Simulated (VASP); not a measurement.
# Mn (Fm-3m) in VASP: a series of runs

Mn is run at these levels: RPBE; tasks: single point.

Everything below comes from runs of VASP 6.6.1. Logs are shortened: lines on timing, memory, paths and dates and some standing lists are left out, and cuts for length are marked.

## 1. The cell of the first run

The structure is cubic, space group Fm-3m (No. 225). The conventional cell has a = 3.480 Å, b = 3.480 Å, c = 3.480 Å, α = 90.00°, β = 90.00°, γ = 90.00°. Mn (site symmetry m-3m) has 12 Mn at 2.46 Å within 3.2 Å.

## 2. Single point, RPBE (volume scaled by 0.96)

INCAR reads:

```
ALGO = Normal
EDIFF = 1E-6
ENCUT = 520
GGA = RP
ISIF = 2
ISMEAR = -1
LASPH = T
LCHARG = T
LELF = T
LREAL = F
LVHAR = T
LWAVE = F
NBANDS = 12
NELM = 100
PREC = Accurate
SIGMA = 0.1
```

KPOINTS reads:

```
k-points
0
Gamma
  17 17 17
```

POSCAR reads:

```
Mn
1.0
    0.0000000000      1.7400020693      1.7400020693
    1.7400020693      0.0000000000      1.7400020693
    1.7400020693      1.7400020693      0.0000000000
Mn
1
Direct
    0.0000000000      0.0000000000      0.0000000000
```

Potentials or basis: VASP PAW PBE potentials, release 64 (Mn_pv).

On the command line:

```sh
> cat potpaw_PBE.64/Mn_pv/POTCAR > POTCAR
> mpirun -np 1 vasp_std > vasp.out
```

OUTCAR:

```text
EDIFF = 1E-6
   ENCUT = 520
   GGA = RP
   ISIF = 2
   ISMEAR = -1
   LASPH = T
   LREAL = F
   NELM = 100
   PREC = Accurate

 ion  position               nearest neighbor table
   1  0.000  0.000  0.000-

  LATTYP: Found a face centered cubic cell.
 ALAT       =     3.4800041386

  Lattice vectors:

 A1 = (   0.0000000000,   1.7400020693,   1.7400020693)
 A2 = (   1.7400020693,   0.0000000000,   1.7400020693)
 A3 = (   1.7400020693,   1.7400020693,   0.0000000000)

Analysis of symmetry for initial positions (statically):
=====================================================================
 Subroutine PRICEL returns:
 Original cell was already a primitive cell.

 Routine SETGRP: Setting up the symmetry group for a
 face centered cubic supercell.

 Subroutine GETGRP returns: Found 48 space group operations
[... 9 lines left out ...]

 Routine SETGRP: Setting up the symmetry group for a
 face centered cubic supercell.

 Subroutine GETGRP returns: Found 48 space group operations
[... 11 lines left out ...]
                                     Primitive cell

  volume of cell :      10.5361

  direct lattice vectors                    reciprocal lattice vectors
     0.000000000  1.740002069  1.740002069    -0.287355980  0.287355980  0.287355980
     1.740002069  0.000000000  1.740002069     0.287355980 -0.287355980  0.287355980
     1.740002069  1.740002069  0.000000000     0.287355980  0.287355980 -0.287355980

  length of vectors
     2.460734525  2.460734525  2.460734525     0.497715157  0.497715157  0.497715157

  position of ions in fractional coordinates (direct lattice)
     0.000000000  0.000000000  0.000000000

  ion indices of the primitive-cell ions
   primitive index   ion index
                 1           1

----------------------------------------------------------------------------------------

 KPOINTS: k-points

Automatic generation of k-mesh.
 Grid dimensions read from file:
 generate k-points for:   17   17   17

 Generating k-lattice:

  Cartesian coordinates                     Fractional coordinates (reciprocal lattice)
    -0.016903293  0.016903293  0.016903293     0.058823529  0.000000000  0.000000000
     0.016903293 -0.016903293  0.016903293     0.000000000  0.058823529  0.000000000
     0.016903293  0.016903293 -0.016903293     0.000000000  0.000000000  0.058823529

  Length of vectors
     0.029277362  0.029277362  0.029277362

  Shift w.r.t. Gamma in fractional coordinates (k-lattice)
     0.000000000  0.000000000  0.000000000

 Subroutine IBZKPT returns following result:
 ===========================================
[... 49 lines left out ...]
   LREAL  =      F    real-space projection
   EDIFFG = 0.1E-04   stopping-criterion for IOM
   NSW    =      0    number of steps for IOM
   IBRION =     -1    ionic relax: 0-MD 1-quasi-New 2-CG
   NFREE  =      0    steps in history (QN), initial steepest desc. (CG)
   ISIF   =      2    stress and relaxation
   ISYM   =      2    0-nonsym 1-usesym 2-fastsym
   POTIM  = 0.5000    time-step for ionic-motion
   TEBEG  =    0.0;   TEEND  =   0.0 temperature during run
   PSTRESS=    0.0 pullay stress
   NELECT =      13.0000    total number of electrons
   NUPDOWN=      -1.0000    fix difference up-down
   EMIN   =  10.00;   EMAX   =-10.00  energy-range for DOS
   EFERMI =   0.00;   METHOD = LEGACY
   ISMEAR =    -1;   SIGMA  =   0.10  broadening in eV -4-tet -1-fermi 0-gaus
   EFERMI_NEDOS =   21; number of points for ismear=-14 and -15
   IALGO  =     38    algorithm
   IMIX   =      4    mixing-type and parameters
     AMIX     =   0.40;   BMIX     =  1.00
     AMIX_MAG =   1.60;   BMIX_MAG =  1.00
  volume/ion in A,a.u.               =      10.54        71.10
  Fermi-wavevector in a.u.,A,eV,Ry     =   1.755885  3.318142 41.948582  3.083134
  Thomas-Fermi vector in A             =   2.825543
   LORBIT       =      0    0 simple, 1 ext, 2 COOP (PROOUT), +10 PAW based schemes
   GGA     = RP    functional components
   LHFCALC =     F    Hartree Fock is set to
   AEXX    =    0.0000 exact exchange contribution
   IVDW    =     0    specifies the selected vdW correction
   LEPSILON=     F    determine dielectric tensor
   LRPA    =     F    only Hartree local field effects (RPA)
 non-spin polarized calculation
  energy-cutoff  :      520.00
  volume of cell :       10.54
 maximum number of plane-waves:       296
   NGX =  9   NGY =  9   NGZ =  9

 number of electron      13.0000010 magnetization

 Free energy of the ion-electron system (eV)
  ---------------------------------------------------
  ext. energy  EPLUGINS =         0.00000000
  ---------------------------------------------------
  free energy    TOTEN  =        -8.37554226 eV

  energy without entropy =       -8.32700134  energy(sigma->0) =       -8.35127180

 E-fermi :  10.8992     XC(G=0): -14.0203

 val. band max:       10.8980120762   @ k =  -0.2941   0.2941   0.1176
 cond. band min:      10.9128753878   @ k =   0.4706   0.2353   0.0000
 fundamental gap:      0.0148633116
 Fermi energy:        10.8992080577

 k-point     1 :       0.0000    0.0000    0.0000
  band No.  band energies     occupation
      1     -36.8088      2.00000
      2     -36.8088      2.00000
      3     -36.8088      2.00000
      4       2.4981      2.00000
      5       9.7236      1.99998
      6       9.7236      1.99998
      7       9.7236      1.99998
      8      11.4671      0.00681
      9      11.4671      0.00681
     10      32.4018      0.00000
     11      38.3869      0.00000
     12      38.3869      0.00000
[... 331 lines left out ...]
 k-point    24 :      -0.1176    0.0588    0.0000
  band No.  band energies     occupation
      1     -36.9653      2.00000
      2     -36.8486      2.00000
      3     -36.8218      2.00000
      4       3.4096      2.00000
      5       9.3433      2.00000
      6       9.9813      1.99979
      7       9.9859      1.99978
      8      11.2064      0.08854
      9      11.5256      0.00380
     10      31.8513      0.00000
     11      33.8841      0.00000
     12      37.4329      0.00000

 [... further k-points ...]
[... 5 lines left out ...]
  --------------------------------------------------------------------------------------
  -------------------------------------------------------------------------------------
  Total        0.7821490      0.7821490      0.7821490      0.0000000     -0.0000000      0.0000000
  in kB      118.9380413    118.9380413    118.9380413      0.0000000     -0.0000000      0.0000000
  external PRESSURE =     118.9380413 kB  Pullay stress =       0.0000000 kB

 VOLUME and BASIS-vectors are now :
 -----------------------------------------------------------------------------
  energy-cutoff  :      520.00
  volume of cell :       10.54
      direct lattice vectors                 reciprocal lattice vectors
     0.000000000  1.740002069  1.740002069    -0.287355980  0.287355980  0.287355980
     1.740002069  0.000000000  1.740002069     0.287355980 -0.287355980  0.287355980
     1.740002069  1.740002069  0.000000000     0.287355980  0.287355980 -0.287355980

 POSITION                                       TOTAL-FORCE (eV/Angst)
 -----------------------------------------------------------------------------------
      0.00000      0.00000      0.00000         0.000000     -0.000000      0.000000
 -----------------------------------------------------------------------------------
    total drift:                                0.000000     -0.000000      0.000000

  FREE ENERGIE OF THE ION-ELECTRON SYSTEM (eV)
  ---------------------------------------------------
  free  energy   TOTEN  =        -8.3755422613 eV

  energy  without entropy=       -8.3270013350  energy(sigma->0) =       -8.35127180
```

stdout:

```text
POSCAR found type information on POSCAR Mn
 POSCAR found :  1 types and       1 ions
 scaLAPACK will be used
 -----------------------------------------------------------------------------
|                                                                             |
|                                                                             |
|     You enforced a specific xc type in the INCAR file but a different       |
|     I HOPE YOU KNOW WHAT YOU ARE DOING!                                     |
|                                                                             |
 -----------------------------------------------------------------------------

 LDA part: xc-table for (Slater+PW92), standard interpolation
 POSCAR, INCAR and KPOINTS ok, starting setup
 FFT: planning ... GRIDC
 FFT: planning ... GRID_SOFT
 FFT: planning ... GRID
 WAVECAR not read
 entering main loop
```

Run time: 13 s. Hardware: 1 thread of AMD EPYC 7R13 (Zen 3), shared host; peak memory 0.1 GiB.

Results:

| Quantity | Value |
| --- | --- |
| Free energy | -8.3755 eV |
| Pressure | 11.9 GPa |

Caveat: the cell differs from its parent crystal (volume scaled by 0.96); the PAW data sets were made with another functional, which shifts forces and pressure a little; the run has no spin polarisation. Spin polarisation is off, so any magnetic state and its effect on volume and gap are missing.

## 3. Single point, RPBE

This run uses another cell than the first one, of 10.98 Å³/atom, 1.042 times its volume.

INCAR reads:

```
ALGO = Normal ; EDIFF = 1E-6
ENCUT = 520 ; GGA = RP
ISIF = 2 ; ISMEAR = -1
LASPH = T ; LCHARG = F
LREAL = F ; LWAVE = F
NBANDS = 12 ; NELM = 100
PREC = Accurate ; SIGMA = 0.1
```

KPOINTS is that of step 2.

POSCAR reads:

```
Mn
1.0
    0.0000000000      1.7638406763      1.7638406763
    1.7638406763      0.0000000000      1.7638406763
    1.7638406763      1.7638406763      0.0000000000
Mn
1
Direct
    0.0000000000      0.0000000000      0.0000000000
```

Potentials or basis: VASP PAW PBE potentials, release 64 (Mn_pv).

On the command line:

```sh
> cat potpaw_PBE.64/Mn_pv/POTCAR > POTCAR
> mpirun -np 1 vasp_std > vasp.out
```

Run time: 16 s. Hardware: 1 thread of AMD EPYC 7R13 (Zen 3), shared host; peak memory 0.11 GiB.

The run converged. Its results:

- Free energy: -8.3917 eV
- Pressure: 0.2 GPa

Levels at points of the mesh, in eV from the Fermi level:
| k point | band 5 | band 6 | band 7 | band 8 | band 9 | band 10 |
| --- | --- | --- | --- | --- | --- | --- |
| (0.00, 0.00, 0.00) | -1.11 | -1.11 | -1.11 | 0.54 | 0.54 | 21.22 |

Caveat: the PAW data sets were made with another functional, which shifts forces and pressure a little; the run has no spin polarisation.

## 4. Single point, RPBE (volume scaled by 1.04)

INCAR reads:

```
  ALGO = Normal
  EDIFF = 1E-6
  ENCUT = 520
  GGA = RP
  ISIF = 2
  ISMEAR = -1
  LASPH = T
  LCHARG = F
  LREAL = F
  LWAVE = F
  NBANDS = 12
  NELM = 80
  PREC = Accurate
  SIGMA = 0.1
```

KPOINTS is that of step 3.

POSCAR reads:

```
Mn
1.0
    0.0000000000      1.7870517681      1.7870517681
    1.7870517681      0.0000000000      1.7870517681
    1.7870517681      1.7870517681      0.0000000000
Mn
1
Direct
    0.0000000000      0.0000000000      0.0000000000
```

Potentials or basis: VASP PAW PBE potentials, release 64 (Mn_pv).

On the command line:

```sh
> cat potpaw_PBE.64/Mn_pv/POTCAR > POTCAR
> mpirun -np 1 vasp_std > vasp.out
```

OUTCAR:

```text
EDIFF = 1E-6
   ENCUT = 520
   GGA = RP
   ISIF = 2
   ISMEAR = -1
   LASPH = T
   LREAL = F
   NELM = 80
   PREC = Accurate

 ion  position               nearest neighbor table
   1  0.000  0.000  0.000-

  LATTYP: Found a face centered cubic cell.
 ALAT       =     3.5741035362

  Lattice vectors:

 A1 = (   0.0000000000,   1.7870517681,   1.7870517681)
 A2 = (   1.7870517681,   0.0000000000,   1.7870517681)
 A3 = (   1.7870517681,   1.7870517681,   0.0000000000)

Analysis of symmetry for initial positions (statically):
=====================================================================
 Subroutine PRICEL returns:
 Original cell was already a primitive cell.

 Routine SETGRP: Setting up the symmetry group for a
 face centered cubic supercell.

 Subroutine GETGRP returns: Found 48 space group operations
[... 9 lines left out ...]

 Routine SETGRP: Setting up the symmetry group for a
 face centered cubic supercell.

 Subroutine GETGRP returns: Found 48 space group operations
[... 11 lines left out ...]
                                     Primitive cell

  volume of cell :      11.4141

  direct lattice vectors                    reciprocal lattice vectors
     0.000000000  1.787051768  1.787051768    -0.279790440  0.279790440  0.279790440
     1.787051768  0.000000000  1.787051768     0.279790440 -0.279790440  0.279790440
     1.787051768  1.787051768  0.000000000     0.279790440  0.279790440 -0.279790440

  length of vectors
     2.527272847  2.527272847  2.527272847     0.484611257  0.484611257  0.484611257

  position of ions in fractional coordinates (direct lattice)
     0.000000000  0.000000000  0.000000000

  ion indices of the primitive-cell ions
   primitive index   ion index
                 1           1

----------------------------------------------------------------------------------------

 KPOINTS: k-points

Automatic generation of k-mesh.
 Grid dimensions read from file:
 generate k-points for:   17   17   17

 Generating k-lattice:

[... 81 lines left out ...]
     AMIX_MAG =   1.60;   BMIX_MAG =  1.00
  volume/ion in A,a.u.               =      11.41        77.03
  Fermi-wavevector in a.u.,A,eV,Ry     =   1.709656  3.230782 39.768805  2.922925
  Thomas-Fermi vector in A             =   2.788100
   LORBIT       =      0    0 simple, 1 ext, 2 COOP (PROOUT), +10 PAW based schemes
   GGA     = RP    functional components
   LHFCALC =     F    Hartree Fock is set to
   AEXX    =    0.0000 exact exchange contribution
   IVDW    =     0    specifies the selected vdW correction
   LEPSILON=     F    determine dielectric tensor
   LRPA    =     F    only Hartree local field effects (RPA)
 non-spin polarized calculation
  energy-cutoff  :      520.00
  volume of cell :       11.41
 maximum number of plane-waves:       331
   NGX =  9   NGY =  9   NGZ =  9

 number of electron      12.9999998 magnetization

 Free energy of the ion-electron system (eV)
  ---------------------------------------------------
  ext. energy  EPLUGINS =         0.00000000
  ---------------------------------------------------
  free energy    TOTEN  =        -8.37907982 eV

  energy without entropy =       -8.32537194  energy(sigma->0) =       -8.35222588

 E-fermi :   9.7800     XC(G=0): -13.5383

 val. band max:        9.7761675209   @ k =   0.2353   0.1765   0.0000
 cond. band min:       9.7874059547   @ k =  -0.2941   0.2941   0.1176
 fundamental gap:      0.0112384338
 Fermi energy:         9.7800459110

 k-point     1 :       0.0000    0.0000    0.0000
  band No.  band energies     occupation
      1     -37.9805      2.00000
      2     -37.9805      2.00000
      3     -37.9805      2.00000
      4       1.7425      2.00000
      5       8.7355      1.99994
      6       8.7355      1.99994
      7       8.7355      1.99994
      8      10.2865      0.01256
      9      10.2865      0.01256
     10      30.7333      0.00000
     11      36.1845      0.00000
     12      36.1845      0.00000
[... 331 lines left out ...]
 k-point    24 :      -0.1176    0.0588    0.0000
  band No.  band energies     occupation
      1     -38.1000      2.00000
      2     -38.0113      2.00000
      3     -37.9908      2.00000
      4       2.5973      2.00000
      5       8.3979      2.00000
      6       8.9666      1.99941
      7       8.9694      1.99940
      8      10.0589      0.11585
      9      10.3402      0.00736
     10      29.8531      0.00000
     11      31.8652      0.00000
     12      35.1149      0.00000

 [... further k-points ...]
[... 5 lines left out ...]
  --------------------------------------------------------------------------------------
  -------------------------------------------------------------------------------------
  Total       -0.6605503     -0.6605503     -0.6605503      0.0000000     -0.0000000      0.0000000
  in kB      -92.7203592    -92.7203592    -92.7203592      0.0000000     -0.0000000      0.0000000
  external PRESSURE =     -92.7203592 kB  Pullay stress =       0.0000000 kB

 VOLUME and BASIS-vectors are now :
 -----------------------------------------------------------------------------
  energy-cutoff  :      520.00
  volume of cell :       11.41
      direct lattice vectors                 reciprocal lattice vectors
     0.000000000  1.787051768  1.787051768    -0.279790440  0.279790440  0.279790440
     1.787051768  0.000000000  1.787051768     0.279790440 -0.279790440  0.279790440
     1.787051768  1.787051768  0.000000000     0.279790440  0.279790440 -0.279790440

 POSITION                                       TOTAL-FORCE (eV/Angst)
 -----------------------------------------------------------------------------------
      0.00000      0.00000      0.00000         0.000000      0.000000     -0.000000
 -----------------------------------------------------------------------------------
    total drift:                               -0.000000     -0.000000     -0.000000

  FREE ENERGIE OF THE ION-ELECTRON SYSTEM (eV)
  ---------------------------------------------------
  free  energy   TOTEN  =        -8.3790798247 eV

  energy  without entropy=       -8.3253719392  energy(sigma->0) =       -8.35222588
```

stdout:

```text
POSCAR found type information on POSCAR Mn
 POSCAR found :  1 types and       1 ions
 scaLAPACK will be used
 -----------------------------------------------------------------------------
|                                                                             |
|                                                                             |
|     You enforced a specific xc type in the INCAR file but a different       |
|     I HOPE YOU KNOW WHAT YOU ARE DOING!                                     |
|                                                                             |
 -----------------------------------------------------------------------------

 LDA part: xc-table for (Slater+PW92), standard interpolation
 POSCAR, INCAR and KPOINTS ok, starting setup
 FFT: planning ... GRIDC
 FFT: planning ... GRID_SOFT
 FFT: planning ... GRID
 WAVECAR not read
 entering main loop
```

It took 17 s on 1 thread of AMD EPYC 7R13 (Zen 3), shared host; peak memory 0.11 GiB.

What came out:

```
Free energy : -8.3791 eV
Pressure    : -9.3 GPa
```

Caveat: the cell differs from its parent crystal (volume scaled by 1.04); the PAW data sets were made with another functional, which shifts forces and pressure a little; the run has no spin polarisation.

## 5. Overview

```tsv
cell	gap on the mesh (eV)	pressure (GPa)
a = 2.461 Å, angles 60.0°, 1 atom	none	11.9
a = 2.494 Å, angles 60.0°, 1 atom	none	0.2
a = 2.527 Å, angles 60.0°, 1 atom	none	-9.3
```

Alike in all rows: task single point; level RPBE; potentials or basis VASP PAW PBE potentials, release 64 (Mn_pv); no spin polarisation; k mesh 17 × 17 × 17; cutoff (eV) 520; smearing fermi-dirac 0.1 eV.

Caveats: the PAW data sets were made with another functional, which shifts forces and pressure a little; the run has no spin polarisation.

Absolute energies hang on the potentials; compare differences alone.
